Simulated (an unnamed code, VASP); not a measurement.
**Ge: VASP beside the unnamed code**

```xyz
2
Lattice="0.0000 2.8312 2.8312 2.8312 0.0000 2.8312 2.8312 2.8312 0.0000" Properties=species:S:1:pos:R:3 pbc="T T T"
Ge    0.0000    0.0000    0.0000
Ge    1.4156    1.4156    1.4156
```

Alike in both runs: task single point; functional HSE06; k mesh 4 × 4 × 4; occupations fermi-dirac, width 0.05 eV; no spin polarisation.

```csv
,VASP,unnamed code
version,VASP 6.6.1,unnamed-code development build
potentials or method,"VASP PAW PBE potentials, release 64 (Ge_d), cutoff 520 eV","plane waves, PAW datasets (generated soft set 1)"
valence electrons in the cell,28,28
```

```tsv
	VASP	unnamed code	unnamed code less VASP
gap on the k mesh at the Fermi level (eV)	0.87	0.87	-0.007
```

The k mesh is coarse, so the values compare programs but aren't converged.

The command was `mpirun -np 1 vasp_std > vasp.out`.
